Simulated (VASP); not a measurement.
# Ta3Zn (P1) in VASP: single point with PBE

Aim: the single point of Ta3Zn with PBE.

Program: VASP 6.6.1. These are calculated values, not measurements. Logs are shortened: lines on timing, memory, paths and dates and some standing lists are left out, and cuts for length are marked.

### Step 1. The cell of the first run

The typed cell holds 4 atoms: a = 4.170 Å, b = 3.866 Å, c = 4.293 Å, α = 94.25°, β = 87.48°, γ = 89.27°.

### Step 2. Single point, PBE

Contents of INCAR:

```
PREC = Accurate ; ENCUT = 500
EDIFF = 1E-6 ; ISMEAR = -1
SIGMA = 0.15 ; LREAL = F
LASPH = T ; NELM = 120
ALGO = Normal ; ISIF = 2
LWAVE = F ; LCHARG = F
GGA = PE ; NBANDS = 30
GGA_COMPAT = F
```

Contents of KPOINTS:

```
Automatic mesh
0
Gamma
  2 2 2
  0.5 0.5 0.5
```

Contents of POSCAR:

```
Ta3Zn
1.0
    4.1692200000      0.0272090000      0.0935910000
    0.0272090000      3.8633780000     -0.1511040000
    0.0935910000     -0.1511040000      4.2892760000
Zn Ta
1 3
Direct
    0.8093020000      0.4043030000      0.6650250000
    0.9472250000      0.7589900000      1.2348680000
    1.4603470000      0.2383020000      1.1850300000
    1.4596090000      0.7506230000      0.5691400000
```

Potentials or basis: VASP PAW PBE potentials, release 64 (Zn, Ta_pv).

On the command line:

```
$ cat potpaw_PBE.64/Zn/POTCAR potpaw_PBE.64/Ta_pv/POTCAR > POTCAR
$ mpirun -np 1 vasp_std > vasp.out
```

OUTCAR:

```text
PREC = Accurate
   ENCUT = 500
   EDIFF = 1E-6
   ISMEAR = -1
   LREAL = F
   LASPH = T
   NELM = 120
   ISIF = 2
   GGA = PE

 ion  position               nearest neighbor table
   1  0.809  0.404  0.665-   4 2.04   2 2.43   3 2.62   3 2.73   2 2.80   4 2.95   2 3.03   4 3.06

   2  0.947  0.759  0.235-   1 2.43   4 2.44   4 2.63   3 2.76   1 2.80   3 2.86   3 2.88   3 2.91
                             1 3.03   4 3.49   4 3.58
   3  0.460  0.238  0.185-   4 2.48   4 2.60   1 2.62   1 2.73   2 2.76   2 2.86   2 2.88   2 2.91
                             4 3.13   4 3.42
   4  0.460  0.751  0.569-   1 2.04   2 2.44   3 2.48   3 2.60   2 2.63   1 2.95   1 3.06   3 3.13
                             3 3.42   2 3.49   2 3.58

  LATTYP: Found a triclinic cell.
 ALAT       =     4.2929570576
 B/A-ratio  =     1.4244871385
 C/A-ratio  =     1.5854970489
 COS(alpha) =     0.0003039197
 COS(beta)  =     0.5616928185
 COS(gamma) =     0.7320051730

  Lattice vectors:

 A1 = (   0.0935910000,  -0.1511040000,   4.2892760000)
 A2 = (   4.2628110000,  -0.1238950000,   4.3828670000)
 A3 = (  -4.0484200000,   3.6850650000,   4.0445810000)

Analysis of symmetry for initial positions (statically):
=====================================================================
 Subroutine PRICEL returns:
 Original cell was already a primitive cell.

 Routine SETGRP: Setting up the symmetry group for a
 triclinic supercell.

 Subroutine GETGRP returns: Found  1 space group operations
 (whereof  1 operations were pure point group operations)
 out of a pool of  2 trial point group operations.

The static configuration has the point symmetry C_1 .

Analysis of symmetry for dynamics (positions and initial velocities):
=====================================================================
 Subroutine PRICEL returns:
 Original cell was already a primitive cell.

 Routine SETGRP: Setting up the symmetry group for a
 triclinic supercell.

 Subroutine GETGRP returns: Found  1 space group operations
 (whereof  1 operations were pure point group operations)
 out of a pool of  2 trial point group operations.

The dynamic configuration has the point symmetry C_1 .

 Subroutine INISYM returns: Found  1 space group operations
 (whereof  1 operations are pure point group operations),
 and found     1 'primitive' translations

----------------------------------------------------------------------------------------

                                     Primitive cell

  volume of cell :      68.9556

  direct lattice vectors                    reciprocal lattice vectors
     4.169220000  0.027209000  0.093591000     0.239984450 -0.001897583 -0.005303253
     0.027209000  3.863378000 -0.151104000    -0.001897583  0.259212978  0.009173043
     0.093591000 -0.151104000  4.289276000    -0.005303253  0.009173043  0.233578445

  length of vectors
     4.170359099  3.866427591  4.292957058     0.240050539  0.259382176  0.233818646

  position of ions in fractional coordinates (direct lattice)
     0.809302000  0.404303000  0.665025000
     0.947225000  0.758990000  0.234868000
     0.460347000  0.238302000  0.185030000
     0.459609000  0.750623000  0.569140000

  ion indices of the primitive-cell ions
   primitive index   ion index
                 1           1
                 2           2
                 3           3
                 4           4

----------------------------------------------------------------------------------------

 KPOINTS: Automatic mesh

Automatic generation of k-mesh.
 Grid dimensions read from file:
 generate k-points for:    2    2    2

 Generating k-lattice:

  Cartesian coordinates                     Fractional coordinates (reciprocal lattice)
     0.119992225 -0.000948791 -0.002651627     0.500000000 -0.000000000  0.000000000
    -0.000948791  0.129606489  0.004586522    -0.000000000  0.500000000  0.000000000
    -0.002651627  0.004586522  0.116789223    -0.000000000  0.000000000  0.500000000

  Length of vectors
     0.120025270  0.129691088  0.116909323

  Shift w.r.t. Gamma in fractional coordinates (k-lattice)
     0.500000000  0.500000000  0.500000000

 Subroutine IBZKPT returns following result:
 ===========================================

 Found      4 irreducible k-points:

 Following reciprocal coordinates:
            Coordinates               Weight
  0.250000  0.250000  0.250000      2.000000
 -0.250000  0.250000  0.250000      2.000000
  0.250000 -0.250000  0.250000      2.000000
 -0.250000 -0.250000  0.250000      2.000000
   k-points           NKPTS =      4   k-points in BZ     NKDIM =      4   number of bands    NBANDS=     30
   number of dos      NEDOS =    301   number of ions     NIONS =      4
   total plane-waves  NPLWV =  26880
   dimension x,y,z NGX =    30 NGY =   28 NGZ =   32
   dimension x,y,z NGXF=    60 NGYF=   56 NGZF=   64
   ions per type =               1   3
   NGX,Y,Z   is equivalent  to a cutoff of  11.96, 12.04, 12.39 a.u.
   NGXF,Y,Z  is equivalent  to a cutoff of  23.92, 24.08, 24.78 a.u.
 SYSTEM =  unknown system
   PREC   = accura    normal or accurate (medium, high low for compatibility)
   ISTART =      0    job   : 0-new  1-cont  2-samecut
   ICHARG =      2    charge: 1-file 2-atom 10-const
   ISPIN  =      1    spin polarized calculation?
   LNONCOLLINEAR =      F non collinear calculations
   LSORBIT =      F    spin-orbit coupling
   LASPH  =      T    aspherical Exc in radial PAW
   ENCUT  =  500.0 eV  36.75 Ry    6.06 a.u.   7.60  7.05  7.83*2*pi/ulx,y,z
   NELM   =    120;   NELMIN=  2; NELMDL= -5     # of ELM steps
   EDIFF  = 0.1E-05   stopping-criterion for ELM
   LREAL  =      F    real-space projection
   EDIFFG = 0.1E-04   stopping-criterion for IOM
   NSW    =      0    number of steps for IOM
   IBRION =     -1    ionic relax: 0-MD 1-quasi-New 2-CG
   NFREE  =      0    steps in history (QN), initial steepest desc. (CG)
   ISIF   =      2    stress and relaxation
   ISYM   =      2    0-nonsym 1-usesym 2-fastsym
   POTIM  = 0.5000    time-step for ionic-motion
   TEBEG  =    0.0;   TEEND  =   0.0 temperature during run
   PSTRESS=    0.0 pullay stress
   NELECT =      45.0000    total number of electrons
   NUPDOWN=      -1.0000    fix difference up-down
   EMIN   =  10.00;   EMAX   =-10.00  energy-range for DOS
   EFERMI =   0.00;   METHOD = LEGACY
   ISMEAR =    -1;   SIGMA  =   0.15  broadening in eV -4-tet -1-fermi 0-gaus
   EFERMI_NEDOS =   21; number of points for ismear=-14 and -15
   IALGO  =     38    algorithm
   IMIX   =      4    mixing-type and parameters
     AMIX     =   0.40;   BMIX     =  1.00
     AMIX_MAG =   1.60;   BMIX_MAG =  1.00
  volume/ion in A,a.u.               =      17.24       116.33
  Fermi-wavevector in a.u.,A,eV,Ry     =   1.420003  2.683416 27.434901  2.016408
  Thomas-Fermi vector in A             =   2.540964
   LORBIT       =      0    0 simple, 1 ext, 2 COOP (PROOUT), +10 PAW based schemes
   GGA     = PE    functional components
   LHFCALC =     F    Hartree Fock is set to
   AEXX    =    0.0000 exact exchange contribution
   IVDW    =     0    specifies the selected vdW correction
   LEPSILON=     F    determine dielectric tensor
   LRPA    =     F    only Hartree local field effects (RPA)
 non-spin polarized calculation
  energy-cutoff  :      500.00
  volume of cell :       68.96
 maximum number of plane-waves:      1762
 NGX is ok and might be reduce to    30
   NGX = 15   NGY = 15   NGZ = 15

 number of electron      45.0000013 magnetization

 Free energy of the ion-electron system (eV)
  ---------------------------------------------------
  ext. energy  EPLUGINS =         0.00000000
  ---------------------------------------------------
  free energy    TOTEN  =       -30.85541441 eV

  energy without entropy =      -30.62788818  energy(sigma->0) =      -30.74165129

 E-fermi :   5.0529     XC(G=0): -12.2227

 val. band max:        4.9214694959   @ k =   0.2500   0.2500   0.2500
 cond. band min:       5.1426675103   @ k =  -0.2500  -0.2500   0.2500
 fundamental gap:      0.2211980144
 Fermi energy:         5.0529266499

 k-point     1 :       0.2500    0.2500    0.2500
  band No.  band energies     occupation
      1     -29.7182      2.00000
      2     -29.5495      2.00000
      3     -29.3046      2.00000
      4     -28.9707      2.00000
      5     -28.7107      2.00000
      6     -28.4468      2.00000
[... 22 lines left out ...]
     29       9.0094      0.00000
     30       9.6335      0.00000

 k-point     2 :      -0.2500    0.2500    0.2500
  band No.  band energies     occupation
      1     -29.7581      2.00000
      2     -29.4431      2.00000
      3     -29.2994      2.00000
      4     -28.9594      2.00000
      5     -28.7320      2.00000
      6     -28.4412      2.00000
[... 22 lines left out ...]
     29       9.0249      0.00000
     30       9.5947      0.00000

 k-point     3 :       0.2500   -0.2500    0.2500
  band No.  band energies     occupation
      1     -29.8200      2.00000
      2     -29.4410      2.00000
      3     -29.3233      2.00000
      4     -28.9691      2.00000
      5     -28.7305      2.00000
      6     -28.4630      2.00000
[... 22 lines left out ...]
     29       9.3841      0.00000
     30       9.8040      0.00000

 k-point     4 :      -0.2500   -0.2500    0.2500
  band No.  band energies     occupation
      1     -29.7166      2.00000
      2     -29.5853      2.00000
      3     -29.3316      2.00000
      4     -28.9708      2.00000
      5     -28.7143      2.00000
      6     -28.4483      2.00000
[... 22 lines left out ...]
     29       9.4698      0.00000
     30       9.8823      0.00000

------------------------ aborting loop because EDIFF is reached ----------------------------------------

  FORCE on cell =-STRESS in cart. coord.  units (eV):
  Direction    XX          YY          ZZ          XY          YZ          ZX
  --------------------------------------------------------------------------------------
  -------------------------------------------------------------------------------------
  Total       21.2995931     15.8788263     17.2437270     -9.2557274     -4.5191560      1.8361209
  in kB      494.8944690    368.9433538    400.6567191   -215.0561399   -105.0022554     42.6621334
  external PRESSURE =     421.4981807 kB  Pullay stress =       0.0000000 kB

 VOLUME and BASIS-vectors are now :
 -----------------------------------------------------------------------------
  energy-cutoff  :      500.00
  volume of cell :       68.96
      direct lattice vectors                 reciprocal lattice vectors
     4.169220000  0.027209000  0.093591000     0.239984450 -0.001897583 -0.005303253
     0.027209000  3.863378000 -0.151104000    -0.001897583  0.259212978  0.009173043
     0.093591000 -0.151104000  4.289276000    -0.005303253  0.009173043  0.233578445

 POSITION                                       TOTAL-FORCE (eV/Angst)
 -----------------------------------------------------------------------------------
      3.44740      1.48351      2.86713         7.994343     -8.279615      4.539873
      3.99182      2.92255      0.98138         2.386400      1.291909     -5.721891
      1.94309      0.90522      0.80072        -1.880076     -0.359517     -4.926817
      1.98990      2.82645      2.37079        -8.500666      7.347223      6.108835
 -----------------------------------------------------------------------------------
    total drift:                               -0.001471     -0.001131      0.000486

  FREE ENERGIE OF THE ION-ELECTRON SYSTEM (eV)
  ---------------------------------------------------
  free  energy   TOTEN  =       -30.8554144069 eV

  energy  without entropy=      -30.6278881808  energy(sigma->0) =      -30.74165129
```

Run time: 6.4 s. Hardware: 1 thread of Intel Xeon 6975P-C (Granite Rapids), shared host; peak memory 0.16 GiB.

What came out:

```yaml
Free_energy: -30.8554 eV
Pressure: 42.1 GPa
Largest_force: 12.789 eV/Å
Band_gap_on_the_k_mesh: zero (an odd number of electrons rules out a gap without spin polarisation)
```

Forces in eV/Å, atoms in the order of the input:
```
Zn   7.994 -8.280  4.540
Ta   2.386  1.292 -5.722
Ta  -1.880 -0.360 -4.927
Ta  -8.501  7.347  6.109
```

Caveat: the k points lie up to 0.81 Å⁻¹ apart, too coarse for converged energies and pressures of a metal; spin-orbit coupling is left out, which moves the levels of the heavy elements; forces of over 1 eV/Å act on the atoms, so gaps and moduli don't describe the material at rest.
